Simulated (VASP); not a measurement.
# LiTlTe2 (P-4m2) in VASP: further runs

The runs below take LiTlTe2 through single point, with PBE.

Program: VASP 6.6.1. These are calculated values, not measurements. Logs are shortened: lines on timing, memory, paths and dates and some standing lists are left out, and cuts for length are marked.

**1. The cell of the first run**

Symmetry: P-4m2, No. 115, tetragonal system. The conventional cell has a = 4.598 Å, b = 4.598 Å, c = 6.473 Å, α = 90.00°, β = 90.00°, γ = 90.00°. Within 3.6 Å of Li (site symmetry -4m2) lie 4 Te at 2.74 Å. Te (site symmetry 2mm) has 2 Li at 2.74 Å and 2 Tl at 2.88 Å within 3.6 Å. Tl (site symmetry -4m2) has 4 Te at 2.88 Å within 3.8 Å.

**2. Single point, PBE**

Input file INCAR:

```
SYSTEM = LiTlTe2
PREC = Accurate ; ENCUT = 520
EDIFF = 1E-6 ; ISMEAR = 0
SIGMA = 0.01 ; LREAL = .FALSE.
LASPH = .TRUE. ; NELM = 100
ALGO = Normal ; ISIF = 2
LWAVE = .FALSE. ; LCHARG = .FALSE.
GGA = PE ; NBANDS = 22
```

Input file KPOINTS:

```
Automatic mesh
0
G
  6 6 4
  0 0 0
```

Input file POSCAR:

```
LiTlTe2
1.0
    4.5980007743      0.0000000000      0.0000000000
    0.0000000000      4.5980007743      0.0000000000
    0.0000000000      0.0000000000      6.4734597558
Li Te Tl
1 2 1
Direct
    0.0000000000      0.0000000000      0.0000000000
    0.0000000000      0.5000000000      0.2309160861
    0.5000000000      0.0000000000      0.7690839139
    0.5000000000      0.5000000000      0.5000000000
```

Potentials or basis: VASP PAW PBE potentials, release 64 (Li_sv, Te, Tl_d).

The run is started by

```sh
cat potpaw_PBE.64/Li_sv/POTCAR potpaw_PBE.64/Te/POTCAR potpaw_PBE.64/Tl_d/POTCAR > POTCAR
mpirun -np 1 vasp_std > vasp.out
```

OUTCAR:

```text
SYSTEM = LiTlTe2
   PREC = Accurate
   ENCUT = 520
   EDIFF = 1E-6
   ISMEAR = 0
   LREAL = .FALSE.
   LASPH = .TRUE.
   NELM = 100
   ISIF = 2
   GGA = PE

 ion  position               nearest neighbor table
   1  0.000  0.000  0.000-   2 2.74   3 2.74   2 2.74   3 2.74
   2  0.000  0.500  0.231-   1 2.74   1 2.74   4 2.88   4 2.88
   3  0.500  0.000  0.769-   1 2.74   1 2.74   4 2.88   4 2.88
   4  0.500  0.500  0.500-   2 2.88   3 2.88   3 2.88   2 2.88

  LATTYP: Found a simple tetragonal cell.
 ALAT       =     4.5980007743
 C/A-ratio  =     1.4078857472

  Lattice vectors:

 A1 = (   4.5980007743,   0.0000000000,   0.0000000000)
 A2 = (   0.0000000000,   4.5980007743,   0.0000000000)
 A3 = (   0.0000000000,   0.0000000000,   6.4734597558)

Analysis of symmetry for initial positions (statically):
=====================================================================
 Subroutine PRICEL returns:
 Original cell was already a primitive cell.

 Routine SETGRP: Setting up the symmetry group for a
 simple tetragonal supercell.

 Subroutine GETGRP returns: Found  8 space group operations
 (whereof  8 operations were pure point group operations)
 out of a pool of 16 trial point group operations.

The static configuration has the point symmetry D_2d.

Analysis of symmetry for dynamics (positions and initial velocities):
=====================================================================
 Subroutine PRICEL returns:
 Original cell was already a primitive cell.

 Routine SETGRP: Setting up the symmetry group for a
 simple tetragonal supercell.

 Subroutine GETGRP returns: Found  8 space group operations
 (whereof  8 operations were pure point group operations)
 out of a pool of 16 trial point group operations.

The dynamic configuration has the point symmetry D_2d.

 Subroutine INISYM returns: Found  8 space group operations
 (whereof  8 operations are pure point group operations),
 and found     1 'primitive' translations

----------------------------------------------------------------------------------------

                                     Primitive cell

  volume of cell :     136.8594

  direct lattice vectors                    reciprocal lattice vectors
     4.598000774  0.000000000  0.000000000     0.217485827  0.000000000  0.000000000
     0.000000000  4.598000774  0.000000000     0.000000000  0.217485827  0.000000000
     0.000000000  0.000000000  6.473459756     0.000000000  0.000000000  0.154476901

[... 87 lines left out ...]
   EDIFF  = 0.1E-05   stopping-criterion for ELM
   LREAL  =      F    real-space projection
   EDIFFG = 0.1E-04   stopping-criterion for IOM
   NSW    =      0    number of steps for IOM
   IBRION =     -1    ionic relax: 0-MD 1-quasi-New 2-CG
   NFREE  =      0    steps in history (QN), initial steepest desc. (CG)
   ISIF   =      2    stress and relaxation
   ISYM   =      2    0-nonsym 1-usesym 2-fastsym
   POTIM  = 0.5000    time-step for ionic-motion
   TEBEG  =    0.0;   TEEND  =   0.0 temperature during run
   PSTRESS=    0.0 pullay stress
   NELECT =      28.0000    total number of electrons
   NUPDOWN=      -1.0000    fix difference up-down
   EMIN   =  10.00;   EMAX   =-10.00  energy-range for DOS
   EFERMI =   0.00;   METHOD = LEGACY
   ISMEAR =     0;   SIGMA  =   0.01  broadening in eV -4-tet -1-fermi 0-gaus
   EFERMI_NEDOS =   21; number of points for ismear=-14 and -15
   IALGO  =     38    algorithm
   IMIX   =      4    mixing-type and parameters
     AMIX     =   0.40;   BMIX     =  1.00
     AMIX_MAG =   1.60;   BMIX_MAG =  1.00
  volume/ion in A,a.u.               =      34.21       230.89
  Fermi-wavevector in a.u.,A,eV,Ry     =   0.964649  1.822922 12.660871  0.930548
  Thomas-Fermi vector in A             =   2.094298
   LORBIT       =      0    0 simple, 1 ext, 2 COOP (PROOUT), +10 PAW based schemes
   GGA     = PE    functional components
   LHFCALC =     F    Hartree Fock is set to
   AEXX    =    0.0000 exact exchange contribution
   IVDW    =     0    specifies the selected vdW correction
   LEPSILON=     F    determine dielectric tensor
   LRPA    =     F    only Hartree local field effects (RPA)
 non-spin polarized calculation
 Gauss-broadening in eV      SIGMA  =   0.01
  energy-cutoff  :      520.00
  volume of cell :      136.86
 maximum number of plane-waves:      3710
 NGX is ok and might be reduce to    36

 number of electron      28.0000006 magnetization

 Free energy of the ion-electron system (eV)
  ---------------------------------------------------
  ext. energy  EPLUGINS =         0.00000000
  ---------------------------------------------------
  free energy    TOTEN  =       -12.17513296 eV

  energy without entropy =      -12.17513296  energy(sigma->0) =      -12.17513296

 E-fermi :   2.8803     XC(G=0):  -8.0215

 val. band max:        2.7826844562   @ k =   0.0000   0.0000   0.0000
 cond. band min:       2.9377695222   @ k =   0.0000   0.0000   0.0000
 fundamental gap:      0.1550850661
 Fermi energy:         2.8802855502

 k-point     1 :       0.0000    0.0000    0.0000
  band No.  band energies     occupation
      1     -42.4098      2.00000
      2      -8.6629      2.00000
      3      -8.3288      2.00000
      4      -8.3288      2.00000
      5      -8.2645      2.00000
      6      -8.1757      2.00000
[... 589 lines left out ...]
     21      10.0474      0.00000
     22      10.2887      0.00000

 [... further k-points ...]

------------------------ aborting loop because EDIFF is reached ----------------------------------------

  FORCE on cell =-STRESS in cart. coord.  units (eV):
  Direction    XX          YY          ZZ          XY          YZ          ZX
  --------------------------------------------------------------------------------------
  -------------------------------------------------------------------------------------
  Total        0.7001896      0.7001896      0.7143653      0.0000000      0.0000000     -0.0000000
  in kB        8.1969385      8.1969385      8.3628905      0.0000000      0.0000000     -0.0000000
  external PRESSURE =       8.2522558 kB  Pullay stress =       0.0000000 kB

 VOLUME and BASIS-vectors are now :
 -----------------------------------------------------------------------------
  energy-cutoff  :      520.00
  volume of cell :      136.86
      direct lattice vectors                 reciprocal lattice vectors
     4.598000774  0.000000000  0.000000000     0.217485827  0.000000000  0.000000000
     0.000000000  4.598000774  0.000000000     0.000000000  0.217485827  0.000000000
     0.000000000  0.000000000  6.473459756     0.000000000  0.000000000  0.154476901

 POSITION                                       TOTAL-FORCE (eV/Angst)
 -----------------------------------------------------------------------------------
      0.00000      0.00000      0.00000         0.000000      0.000000      0.000000
      0.00000      2.29900      1.49483        -0.000000      0.000000     -0.177224
      2.29900      0.00000      4.97863         0.000000      0.000000      0.177224
      2.29900      2.29900      3.23673         0.000000     -0.000000      0.000000
 -----------------------------------------------------------------------------------
    total drift:                                0.000000      0.000000      0.000000

  FREE ENERGIE OF THE ION-ELECTRON SYSTEM (eV)
  ---------------------------------------------------
  free  energy   TOTEN  =       -12.1751329560 eV

  energy  without entropy=      -12.1751329560  energy(sigma->0) =      -12.17513296
```

stdout:

```text
POSCAR found type information on POSCAR LiTeTl
 POSCAR found :  3 types and       4 ions
 scaLAPACK will be used
 LDA part: xc-table for (Slater+PW92), standard interpolation
 POSCAR, INCAR and KPOINTS ok, starting setup
 FFT: planning ... GRIDC
 FFT: planning ... GRID_SOFT
 FFT: planning ... GRID
 WAVECAR not read
 entering main loop
```

Wall time 39 s (1 thread of Intel Xeon 8481C, shared host); peak memory 0.29 GiB.

What came out:

- Free energy: -12.1751 eV
- Largest force: 0.177 eV/Å
- Band gap on the k mesh: 0.16 eV

Forces in eV/Å, atoms in the order of the input:
```
Li   0.000  0.000  0.000
Te   0.000  0.000 -0.177
Te   0.000  0.000  0.177
Tl   0.000  0.000  0.000
```

Caveat: the cutoff is under 1.25 times the usual one of these potentials, so pressure, stress and relaxed cells hold a basis-set (Pulay) error; spin-orbit coupling is left out, which moves the levels of the heavy elements. A k mesh can miss the band edges.

**3. Single point, PBE (36.11 Å³/atom)**

This run uses another cell than the first one, of 36.11 Å³/atom.

Input file INCAR:

```
PREC = Accurate
ENCUT = 520
EDIFF = 1E-6
ISMEAR = 0
SIGMA = 0.01
LREAL = F
LASPH = T
NELM = 100
ALGO = Normal
ISIF = 2
LWAVE = F
LCHARG = F
GGA = PE
NBANDS = 22
```

Input file KPOINTS:

```
regular mesh
0
Gamma
  4 4 4
```

Input file POSCAR:

```
LiTlTe2
1.0
    4.7043557578      0.0000000000      0.0000000000
    0.0000000000      4.7043557578      0.0000000000
    0.0000000000      0.0000000000      6.5262744281
Li Te Tl
1 2 1
Direct
    0.0000000000      0.0000000000      0.0000000000
    0.0000000000      0.5000000000      0.2268560347
    0.5000000000      0.0000000000      0.7731439653
    0.5000000000      0.5000000000      0.5000000000
```

Potentials or basis: VASP PAW PBE potentials, release 64 (Li_sv, Te, Tl_d).

The run is started by

```sh
cat potpaw_PBE.64/Li_sv/POTCAR potpaw_PBE.64/Te/POTCAR potpaw_PBE.64/Tl_d/POTCAR > POTCAR
mpirun -np 1 vasp_std > vasp.out
```

It took 41 s on 1 thread of Intel Xeon 8481C, shared host; peak memory 0.27 GiB.

It converged, with:

```
Free energy            : -12.1478 eV
Largest force          : 0.088 eV/Å
Band gap on the k mesh : 0.05 eV
```

Forces in eV/Å, atoms in the order of the input:
```
Li   0.000  0.000  0.000
Te   0.000  0.000  0.088
Te   0.000  0.000 -0.088
Tl   0.000  0.000  0.000
```

Levels at points of the mesh, in eV from the valence-band top:
```csv
k point,band 10,band 11,band 12,band 13,band 14,band 15,band 16,band 17,band 18,band 19
"(0.00, 0.00, 0.00)",-1.55,-1.55,-0.21,0.00,0.00,0.05,2.74,4.25,4.41,4.41
"(0.50, 0.00, 0.00)",-2.00,-1.85,-1.61,-0.93,-0.43,1.50,4.35,4.79,4.95,5.30
"(0.50, 0.50, 0.00)",-1.97,-1.89,-1.52,-1.52,-0.92,0.73,2.77,2.77,5.17,7.62
"(0.00, 0.00, 0.50)",-1.36,-1.09,-1.09,-0.70,-0.70,1.31,2.77,4.35,5.37,5.37
"(0.50, 0.00, 0.50)",-2.70,-0.87,-0.84,-0.44,-0.42,0.14,4.10,4.34,4.91,5.45
"(0.50, 0.50, 0.50)",-2.55,-1.79,-1.79,-1.69,-1.33,2.21,4.56,4.56,5.73,5.82
```

Caveat: the cutoff is under 1.25 times the usual one of these potentials, so pressure, stress and relaxed cells hold a basis-set (Pulay) error; spin-orbit coupling is left out, which moves the levels of the heavy elements. A k mesh can miss the band edges.

**4. Single point, PBE**

This run uses another cell than the first one, of 35.06 Å³/atom.

Input file INCAR:

```
SYSTEM = LiTlTe2
PREC = Accurate
ENCUT = 520
EDIFF = 1E-6
ISMEAR = 0
SIGMA = 0.01
LREAL = .FALSE.
LASPH = .TRUE.
NELM = 80
ALGO = Normal
ISIF = 2
LWAVE = .FALSE.
LCHARG = .FALSE.
GGA = PE
NBANDS = 22
```

Input file KPOINTS:

```
regular mesh
0
G
  4 4 4
  0 0 0
```

Input file POSCAR:

```
LiTlTe2
1.0
    4.6582316527      0.0000000000      0.0000000000
    0.0000000000      4.6582316527      0.0000000000
    0.0000000000      0.0000000000      6.4622872248
Li Te Tl
1 2 1
Direct
    0.0000000000      0.0000000000      0.0000000000
    0.0000000000      0.5000000000      0.2268560347
    0.5000000000      0.0000000000      0.7731439653
    0.5000000000      0.5000000000      0.5000000000
```

The run is started by

```sh
cat potpaw_PBE.64/Li_sv/POTCAR potpaw_PBE.64/Te/POTCAR potpaw_PBE.64/Tl_d/POTCAR > POTCAR
mpirun -np 1 vasp_std > vasp.out
```

It took 44 s on 1 thread of Intel Xeon 8481C, shared host; peak memory 0.26 GiB.

The run converged. Its results:

| Item | Value |
| --- | --- |
| Free energy | -12.1561 eV |
| Largest force | 0.010 eV/Å |
| Band gap on the k mesh | 0.09 eV |

Forces on the atoms (eV/Å):
```
Li   0.000  0.000  0.000
Te   0.000  0.000  0.010
Te   0.000  0.000 -0.010
Tl   0.000  0.000  0.000
```

Levels at points of the mesh, in eV from the valence-band top:
| k point | band 12 | band 13 | band 14 | band 15 | band 16 | band 17 |
| --- | --- | --- | --- | --- | --- | --- |
| (0.00, 0.00, 0.00) | -0.22 | 0.00 | 0.00 | 0.09 | 2.71 | 4.25 |
| (0.50, 0.00, 0.00) | -1.69 | -0.97 | -0.46 | 1.58 | 4.38 | 4.82 |
| (0.50, 0.50, 0.00) | -1.59 | -1.59 | -0.98 | 0.74 | 2.73 | 2.73 |
| (0.00, 0.00, 0.50) | -1.14 | -0.74 | -0.74 | 1.38 | 2.76 | 4.33 |
| (0.50, 0.00, 0.50) | -0.87 | -0.46 | -0.45 | 0.16 | 4.14 | 4.35 |
| (0.50, 0.50, 0.50) | -1.88 | -1.77 | -1.41 | 2.32 | 4.60 | 4.60 |

Caveat: the cutoff is under 1.25 times the usual one of these potentials, so pressure, stress and relaxed cells hold a basis-set (Pulay) error; spin-orbit coupling is left out, which moves the levels of the heavy elements. A k mesh can miss the band edges.

**5. Summary**

```csv
cell,k mesh,gap on the mesh (eV),largest force (eV/Å)
"a = 4.598, b = 4.598, c = 6.473 Å, 4 atoms, atomic positions A",6 × 6 × 4,0.16,0.18
"a = 4.704, b = 4.704, c = 6.526 Å, 4 atoms, atomic positions B",4 × 4 × 4,0.05,0.09
"a = 4.658, b = 4.658, c = 6.462 Å, 4 atoms, atomic positions B",4 × 4 × 4,0.09,0.01
```

Alike in all rows: task single point; level PBE; potentials or basis VASP PAW PBE potentials, release 64 (Li_sv, Te, Tl_d); no spin polarisation; cutoff (eV) 520; smearing gaussian 0.01 eV.

Caveats: the cutoff is under 1.25 times the usual one of these potentials, so pressure, stress and relaxed cells hold a basis-set (Pulay) error; spin-orbit coupling is left out, which moves the levels of the heavy elements.

Absolute energies hang on the potentials; compare differences alone.
